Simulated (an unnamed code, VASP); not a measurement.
Two plane-wave programs on Al16NiN16

The input POSCAR:

```
Al16NiN16
1.0
    6.2595139100      0.0000000600      0.0000000000
   -3.1297570100      5.4208980300      0.0000000000
    0.0000000000      0.0000000000     10.0348065900
Al N Ni
16 16 1
Direct
    0.3504467300      0.1761625000      0.2579425100
    0.1661936600      0.3350788700      0.4994303300
    0.3319404600      0.1669076700      0.7468336500
    0.1666522900      0.3359954700      0.9938746500
    0.3321348500      0.6670082100      0.2509153900
    0.1661940100      0.8329898000      0.4994327700
    0.3321664500      0.6670194000      0.7459181900
    0.1666565100      0.8325338700      0.9938738000
    0.8230007600      0.1761641800      0.2579595800
    0.6654915700      0.3336838200      0.5057119600
    0.8322786000      0.1669013700      0.7468229900
    0.6655040600      0.3336898100      0.9943515600
    0.8230026500      0.6487158400      0.2579543300
    0.6641011000      0.8329871200      0.4994195800
    0.8322809100      0.6672546600      0.7468266200
    0.6631781400      0.8325287700      0.9938713700
    0.3354947000      0.1686845600      0.4474714600
    0.1726214400      0.3479455200      0.1964043300
    0.3349911700      0.1684348800      0.9369300700
    0.1654511500      0.3335819600      0.6912170200
    0.3321559700      0.6670193300      0.4445264700
    0.1726203200      0.8265527300      0.1963868100
    0.3321651500      0.6670190800      0.9379632800
    0.1654514000      0.8337427200      0.6912194700
    0.8304945300      0.1686954100      0.4474826500
    0.6654891900      0.3336808200      0.1889101900
    0.8307556700      0.1684259200      0.9369206800
    0.6654993400      0.3336896200      0.6939672500
    0.8304988100      0.6636789500      0.4474799000
    0.6512131000      0.8265426600      0.1964382400
    0.8307579500      0.6642100600      0.9369252000
    0.6655969600      0.8337343100      0.6912084900
   -0.0012121900      0.0003409200      0.1526776900
```

INCAR.step1

```
SYSTEM = Al16NiN16
PREC     = Accurate       ! precision mode
ENCUT    = 520            ! plane-wave cutoff, eV
EDIFF    = 1E-5           ! SCF threshold, eV
ISMEAR   = -1             ! smearing method
SIGMA    = 0.01           ! smearing width, eV
LREAL    = Auto         
LASPH    = .True.         ! aspherical terms in the spheres
NELM     = 120            ! most SCF steps
ALGO     = Normal         ! electronic algorithm
ISIF     = 2              ! what is computed and relaxed
LWAVE    = .True.         ! write WAVECAR
LCHARG   = .False.        ! write CHGCAR
GGA      = PE             ! functional
NBANDS   = 91             ! bands
GGA_COMPAT= .False.
```

Contents of INCAR.step2:

```
SYSTEM = Al16NiN16
PREC     = Accurate       ! precision mode
ENCUT    = 520            ! plane-wave cutoff, eV
EDIFF    = 1E-6           ! SCF threshold, eV
ISMEAR   = -1             ! smearing method
SIGMA    = 0.01           ! smearing width, eV
LREAL    = Auto         
LASPH    = .True.         ! aspherical terms in the spheres
NELM     = 120            ! most SCF steps
ALGO     = Normal         ! electronic algorithm
ISIF     = 2              ! what is computed and relaxed
LWAVE    = .False.        ! write WAVECAR
LCHARG   = .False.        ! write CHGCAR
GGA      = PE             ! functional
LHFCALC  = .True.         ! exact exchange
AEXX     = 0.25           ! exact-exchange fraction
PRECFOCK = Fast         
ISTART   = 1            
NBANDS   = 91             ! bands
GGA_COMPAT= .False.
```

KPOINTS

```
regular mesh
0
Gamma
  1 1 1
  0 0 0
```

Input for the unnamed code:

```yaml
crystal:
  lattice:
    - [6.25951391, 6.0e-08, 0.0]
    - [-3.12975701, 5.42089803, 0.0]
    - [0.0, 0.0, 10.03480659]
  atoms:
    - { symbol: Al, position: [0.35044673, 0.1761625, 0.25794251] }
    - { symbol: Al, position: [0.16619366, 0.33507887, 0.49943033] }
    - { symbol: "N", position: [0.3354947, 0.16868456, 0.44747146] }
    - { symbol: "N", position: [0.17262144, 0.34794552, 0.19640433] }
    - { symbol: Al, position: [0.33194046, 0.16690767, 0.74683365] }
    - { symbol: Al, position: [0.16665229, 0.33599547, 0.99387465] }
    - { symbol: "N", position: [0.33499117, 0.16843488, 0.93693007] }
    - { symbol: "N", position: [0.16545115, 0.33358196, 0.69121702] }
    - { symbol: Al, position: [0.33213485, 0.66700821, 0.25091539] }
    - { symbol: Al, position: [0.16619401, 0.8329898, 0.49943277] }
    - { symbol: "N", position: [0.33215597, 0.66701933, 0.44452647] }
    - { symbol: "N", position: [0.17262032, 0.82655273, 0.19638681] }
    - { symbol: Al, position: [0.33216645, 0.6670194, 0.74591819] }
    - { symbol: Al, position: [0.16665651, 0.83253387, 0.9938738] }
    - { symbol: "N", position: [0.33216515, 0.66701908, 0.93796328] }
    - { symbol: "N", position: [0.1654514, 0.83374272, 0.69121947] }
    - { symbol: Al, position: [0.82300076, 0.17616418, 0.25795958] }
    - { symbol: Al, position: [0.66549157, 0.33368382, 0.50571196] }
    - { symbol: "N", position: [0.83049453, 0.16869541, 0.44748265] }
    - { symbol: "N", position: [0.66548919, 0.33368082, 0.18891019] }
    - { symbol: Al, position: [0.8322786, 0.16690137, 0.74682299] }
    - { symbol: Al, position: [0.66550406, 0.33368981, 0.99435156] }
    - { symbol: "N", position: [0.83075567, 0.16842592, 0.93692068] }
    - { symbol: "N", position: [0.66549934, 0.33368962, 0.69396725] }
    - { symbol: Al, position: [0.82300265, 0.64871584, 0.25795433] }
    - { symbol: Al, position: [0.6641011, 0.83298712, 0.49941958] }
    - { symbol: "N", position: [0.83049881, 0.66367895, 0.4474799] }
    - { symbol: "N", position: [0.6512131, 0.82654266, 0.19643824] }
    - { symbol: Al, position: [0.83228091, 0.66725466, 0.74682662] }
    - { symbol: Al, position: [0.66317814, 0.83252877, 0.99387137] }
    - { symbol: "N", position: [0.83075795, 0.66421006, 0.9369252] }
    - { symbol: "N", position: [0.66559696, 0.83373431, 0.69120849] }
    - { symbol: Ni, position: [-0.00121219, 0.00034092, 0.15267769] }
basis:
  ecutwfc: 420
  xc_grid: 2
hamiltonian:
  xc: pbe0
  pseudopotentials: { kind: paw, paw: { folder: soft_1 } }
kpoints:
  mp_grid: { grid: [1, 1, 1] }
scf:
  occupations: { method: fermi_dirac, width: 0.01 }
  max_iter: 120
output:
  forces: true
  eigenvalues: true
checkpoint:
  write: "../q0.end.pbe0.run"
  compress: false
  write_wavefunctions: false
  write_every: 100000
```

Alike in both runs: task single point; functional PBE0; k mesh 1 × 1 × 1; occupations fermi-dirac, width 0.01 eV; no spin polarisation.

```csv
,VASP,unnamed code
version,VASP 6.6.1,unnamed code
potentials or method,"VASP PAW PBE potentials, release 64 (Al, N, Ni)",plane-wave PAW DFT
plane-wave cutoff (eV),520,420
valence electrons in the cell,138,146
```

The unnamed code gave:

| Property | Result |
| --- | --- |
| gap on the k mesh at the Fermi level (eV) | 4.27 |
| rms of the force components (eV/Å) | 0.064 |

Problem. What did VASP give for the same quantities?

Solution. gap on the k mesh at the Fermi level (eV): 4.36; rms of the force components (eV/Å): 0.057.

VASP's potentials hold 138 valence electrons a cell and the unnamed code's 146, so a difference there can come from the potentials and not from the codes. The unnamed code's warnings: structure snapped to symmetry.

Cost of the runs:

- unnamed code: 5.6 s of wall time on 8 threads of an Intel Xeon 6975P-C (Granite Rapids), started by `dft run input.yaml --threads 8 --pin off --max-ram 18841MiB --backend cpu --events-out ev --progress --plain --runs-dir out`.

Each run was timed once on a shared host, so it is rough. A run may also have computed things that aren't shown. The unnamed code was a development build. These times show the scale of the cost.
